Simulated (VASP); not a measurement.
# CoSi (P2_13) in VASP: single point with PBE

Aim: the single point of CoSi with PBE.

All numbers are computed with VASP 6.6.1; they aren't measurements. Logs are shortened: lines on timing, memory, paths and dates and some standing lists are left out, and cuts for length are marked.

## Step 1: The cell of the first run

Symmetry: P2_13, No. 198, cubic system. Conventional cell: a = 4.445 Å, b = 4.445 Å, c = 4.445 Å, α = 90.00°, β = 90.00°, γ = 90.00°. Co (site symmetry 3) has 7 Si at 2.32 to 2.44 Å and 6 Co at 2.73 Å within 3.1 Å. Si (site symmetry 3) has 7 Co at 2.32 to 2.44 Å and 6 Si at 2.75 Å within 3.1 Å.

## Step 2: Single point, PBE

Contents of INCAR:

```
PREC = Accurate
ENCUT = 520
EDIFF = 1E-7
ISMEAR = 0
SIGMA = 0.03
LREAL = False
LASPH = True
NELM = 80
ALGO = Normal
ISIF = 2
LWAVE = False
LCHARG = False
GGA = PE
NBANDS = 36
```

Contents of KPOINTS:

```
Automatic mesh
0
Gamma
  8 8 8
```

Contents of POSCAR:

```
CoSi
1.0
    4.4450000000      0.0000000000      0.0000000000
    0.0000000000      4.4450000000      0.0000000000
    0.0000000000      0.0000000000      4.4450000000
Co Si
4 4
Direct
    0.1446249576      0.1446249576      0.1446249576
    0.3553750424      0.8553750424      0.6446249576
    0.6446249576      0.3553750424      0.8553750424
    0.8553750424      0.6446249576      0.3553750424
    0.8430415193      0.8430415193      0.8430415193
    0.6569584807      0.1569584807      0.3430415193
    0.3430415193      0.6569584807      0.1569584807
    0.1569584807      0.3430415193      0.6569584807
```

Potentials or basis: VASP PAW PBE potentials, release 64 (Co, Si).

Command:

```sh
> cat potpaw_PBE.64/Co/POTCAR potpaw_PBE.64/Si/POTCAR > POTCAR
> mpirun -np 1 vasp_std > vasp.out
```

OUTCAR:

```text
PREC = Accurate
   ENCUT = 520
   EDIFF = 1E-7
   ISMEAR = 0
   LREAL = False
   LASPH = True
   NELM = 80
   ISIF = 2
   GGA = PE

 ion  position               nearest neighbor table
   1  0.145  0.145  0.145-   5 2.32   6 2.34   7 2.34   8 2.34   7 2.44   8 2.44   6 2.44   2 2.73
                             3 2.73   2 2.73   3 2.73   4 2.73   4 2.73
   2  0.355  0.855  0.645-   6 2.32   5 2.34   7 2.34   8 2.34   7 2.44   8 2.44   5 2.44   1 2.73
                             1 2.73   4 2.73   4 2.73   3 2.73   3 2.73
   3  0.645  0.355  0.855-   7 2.32   6 2.34   5 2.34   8 2.34   8 2.44   6 2.44   5 2.44   4 2.73
                             1 2.73   4 2.73   1 2.73   2 2.73   2 2.73
   4  0.855  0.645  0.355-   8 2.32   6 2.34   7 2.34   5 2.34   6 2.44   5 2.44   7 2.44   3 2.73
                             2 2.73   2 2.73   3 2.73   1 2.73   1 2.73
   5  0.843  0.843  0.843-   1 2.32   2 2.34   3 2.34   4 2.34   3 2.44   4 2.44   2 2.44   7 2.75
                             8 2.75   8 2.75   7 2.75   6 2.75   6 2.75
   6  0.657  0.157  0.343-   2 2.32   1 2.34   3 2.34   4 2.34   3 2.44   4 2.44   1 2.44   7 2.75
                             7 2.75   8 2.75   8 2.75   5 2.75   5 2.75
   7  0.343  0.657  0.157-   3 2.32   2 2.34   1 2.34   4 2.34   4 2.44   2 2.44   1 2.44   5 2.75
                             6 2.75   6 2.75   5 2.75   8 2.75   8 2.75
   8  0.157  0.343  0.657-   4 2.32   2 2.34   3 2.34   1 2.34   2 2.44   1 2.44   3 2.44   5 2.75
                             5 2.75   6 2.75   6 2.75   7 2.75   7 2.75

  LATTYP: Found a simple cubic cell.
 ALAT       =     4.4450000000

  Lattice vectors:

 A1 = (   4.4450000000,   0.0000000000,   0.0000000000)
 A2 = (   0.0000000000,   4.4450000000,   0.0000000000)
 A3 = (   0.0000000000,   0.0000000000,   4.4450000000)

Analysis of symmetry for initial positions (statically):
=====================================================================
 Subroutine PRICEL returns:
 Original cell was already a primitive cell.

 Routine SETGRP: Setting up the symmetry group for a
 simple cubic supercell.

 Subroutine GETGRP returns: Found 12 space group operations
 (whereof  3 operations were pure point group operations)
 out of a pool of 48 trial point group operations.

The static configuration has the point symmetry C_3 .
 The point group associated with its full space group is T   .

Analysis of symmetry for dynamics (positions and initial velocities):
=====================================================================
 Subroutine PRICEL returns:
[... 124 lines left out ...]
   EDIFFG = 0.1E-05   stopping-criterion for IOM
   NSW    =      0    number of steps for IOM
   IBRION =     -1    ionic relax: 0-MD 1-quasi-New 2-CG
   NFREE  =      0    steps in history (QN), initial steepest desc. (CG)
   ISIF   =      2    stress and relaxation
   ISYM   =      2    0-nonsym 1-usesym 2-fastsym
   POTIM  = 0.5000    time-step for ionic-motion
   TEBEG  =    0.0;   TEEND  =   0.0 temperature during run
   PSTRESS=    0.0 pullay stress
   NELECT =      52.0000    total number of electrons
   NUPDOWN=      -1.0000    fix difference up-down
   EMIN   =  10.00;   EMAX   =-10.00  energy-range for DOS
   EFERMI =   0.00;   METHOD = LEGACY
   ISMEAR =     0;   SIGMA  =   0.03  broadening in eV -4-tet -1-fermi 0-gaus
   EFERMI_NEDOS =   21; number of points for ismear=-14 and -15
   IALGO  =     38    algorithm
   IMIX   =      4    mixing-type and parameters
     AMIX     =   0.40;   BMIX     =  1.00
     AMIX_MAG =   1.60;   BMIX_MAG =  1.00
  volume/ion in A,a.u.               =      10.98        74.08
  Fermi-wavevector in a.u.,A,eV,Ry     =   1.374688  2.597784 25.711847  1.889767
  Thomas-Fermi vector in A             =   2.500092
   LORBIT       =      0    0 simple, 1 ext, 2 COOP (PROOUT), +10 PAW based schemes
   GGA     = PE    functional components
   LHFCALC =     F    Hartree Fock is set to
   AEXX    =    0.0000 exact exchange contribution
   IVDW    =     0    specifies the selected vdW correction
   LEPSILON=     F    determine dielectric tensor
   LRPA    =     F    only Hartree local field effects (RPA)
 non-spin polarized calculation
 Gauss-broadening in eV      SIGMA  =   0.03
  energy-cutoff  :      520.00
  volume of cell :       87.82
 maximum number of plane-waves:      2392
 NGX is ok and might be reduce to    36
   NGX = 17   NGY = 17   NGZ = 17

 number of electron      52.0000010 magnetization

 Free energy of the ion-electron system (eV)
  ---------------------------------------------------
  ext. energy  EPLUGINS =         0.00000000
  ---------------------------------------------------
  free energy    TOTEN  =       -54.74194717 eV

  energy without entropy =      -54.74078887  energy(sigma->0) =      -54.74136802

 E-fermi :  11.9511     XC(G=0): -12.8185

 val. band max:       11.9444480922   @ k =   0.1250   0.1250   0.1250
 cond. band min:      11.9526078379   @ k =   0.0000   0.0000   0.0000
 fundamental gap:      0.0081597456
 Fermi energy:        11.9510583177

 k-point     1 :       0.0000    0.0000    0.0000
  band No.  band energies     occupation
      1      -1.6302      2.00000
      2       3.8296      2.00000
      3       3.8296      2.00000
      4       3.8296      2.00000
      5       6.5296      2.00000
      6       6.5296      2.00000
[... 925 lines left out ...]
     35      16.7636      0.00000
     36      17.5519      0.00000

 [... further k-points ...]
[... 5 lines left out ...]
  --------------------------------------------------------------------------------------
  -------------------------------------------------------------------------------------
  Total       -1.1878361     -1.1878361     -1.1878361      0.0000000      0.0000000      0.0000000
  in kB      -21.6696456    -21.6696456    -21.6696456      0.0000000      0.0000000      0.0000000
  external PRESSURE =     -21.6696456 kB  Pullay stress =       0.0000000 kB

 VOLUME and BASIS-vectors are now :
 -----------------------------------------------------------------------------
  energy-cutoff  :      520.00
  volume of cell :       87.82
      direct lattice vectors                 reciprocal lattice vectors
     4.445000000  0.000000000  0.000000000     0.224971879  0.000000000  0.000000000
     0.000000000  4.445000000  0.000000000     0.000000000  0.224971879  0.000000000
     0.000000000  0.000000000  4.445000000     0.000000000  0.000000000  0.224971879

 POSITION                                       TOTAL-FORCE (eV/Angst)
 -----------------------------------------------------------------------------------
      0.64286      0.64286      0.64286         0.001438      0.001438      0.001438
      1.57964      3.80214      2.86536        -0.001438     -0.001438      0.001438
      2.86536      1.57964      3.80214         0.001438     -0.001438     -0.001438
      3.80214      2.86536      1.57964        -0.001438      0.001438     -0.001438
      3.74732      3.74732      3.74732         0.001114      0.001114      0.001114
      2.92018      0.69768      1.52482        -0.001114     -0.001114      0.001114
      1.52482      2.92018      0.69768         0.001114     -0.001114     -0.001114
      0.69768      1.52482      2.92018        -0.001114      0.001114     -0.001114
 -----------------------------------------------------------------------------------
    total drift:                               -0.000000      0.000000      0.000000

  FREE ENERGIE OF THE ION-ELECTRON SYSTEM (eV)
  ---------------------------------------------------
  free  energy   TOTEN  =       -54.7419471715 eV

  energy  without entropy=      -54.7407888661  energy(sigma->0) =      -54.74136802
```

Wall time 6.2 min (1 thread of AMD EPYC 7R13, shared host); peak memory 0.24 GiB.

Results:

```
Free energy            : -54.7419 eV
Pressure               : -2.2 GPa
Band gap on the k mesh : zero (bands 26 and 27 overlap by 0.21 eV)
```

Forces on the atoms (eV/Å):
```
Co   0.001  0.001  0.001
Co  -0.001 -0.001  0.001
Co   0.001 -0.001 -0.001
Co  -0.001  0.001 -0.001
Si   0.001  0.001  0.001
Si  -0.001 -0.001  0.001
Si   0.001 -0.001 -0.001
Si  -0.001  0.001 -0.001
```

Caveat: the run has no spin polarisation. Spin polarisation is off, so any magnetic state and its effect on volume and gap are missing.
